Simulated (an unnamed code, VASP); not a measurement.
HgTe: VASP beside the unnamed code

File INCAR:

```
PREC = Accurate ; ENCUT = 520
EDIFF = 1E-6 ; ISMEAR = 0
SIGMA = 0.15 ; LREAL = False
LASPH = True ; NELM = 80
ALGO = Normal ; ISIF = 2
LWAVE = False ; LCHARG = True
GGA = PE ; LELF = True
LVHAR = True ; NBANDS = 16
```

File KPOINTS:

```
Automatic mesh
0
Gamma
  14 14 14
```

The input POSCAR:

```
HgTe
1.0
    0.0000000000      3.2718525000      3.2718525000
    3.2718525000      0.0000000000      3.2718525000
    3.2718525000      3.2718525000      0.0000000000
Hg Te
1 1
Direct
    0.0000000000      0.0000000000      0.0000000000
    0.7500000000      0.7500000000      0.7500000000
```

Input for the unnamed code:

```yaml
crystal:
  lattice:
    - [0.0, 3.2718525, 3.2718525]
    - [3.2718525, 0.0, 3.2718525]
    - [3.2718525, 3.2718525, 0.0]
  atoms:
    - { symbol: Hg, position: [0.0, 0.0, 0.0] }
    - { symbol: Te, position: [0.75, 0.75, 0.75] }
basis:
  ecutwfc: 420
kpoints:
  mp_grid: { grid: [14, 14, 14] }
hamiltonian:
  xc: pbe
scf:
  occupations: { method: gaussian, width: 0.15 }
output:
  forces: true
  stress: true
  eigenvalues: true
```

Change from the starting cell: strain +0.015 along x and y, +0.015 along z, atoms carried along.

Alike in both runs: task single point; functional PBE; k mesh 14 × 14 × 14; occupations gaussian, width 0.15 eV; no spin polarisation.

|  | VASP | unnamed code |
| --- | --- | --- |
| version | VASP 6.6.1 | unnamed code |
| potentials or method | VASP PAW PBE potentials, release 64 (Hg, Te) | scalar-relativistic, plane waves, PAW |
| plane-wave cutoff (eV) | 520 | 420 |
| valence electrons in the cell | 18 | 36 |

```csv
,VASP,unnamed code,unnamed code less VASP
gap on the k mesh at the Fermi level (eV),none,none,-
pressure (GPa),1.9,1.9,-0.05
```

A gap of «none» marks a metal or a gap that the smearing closes. VASP's potentials hold 18 valence electrons a cell and the unnamed code's 36, so a difference there can come from the potentials and not from the codes.

Neither program's run includes spin-orbit coupling.

Time and hardware:

- unnamed code: 5.6 s of wall time on 1 thread of an Intel Xeon 6975P-C (Granite Rapids), started by `dft run input.yaml --threads 1 --pin off --max-ram 2560MiB --backend cpu --events-out ev --progress --plain --runs-dir out`.

Each time is that of a single run on a shared host, so it is rough. A run may also have computed things that aren't shown. The unnamed code was a development build. These times show the scale of the cost.
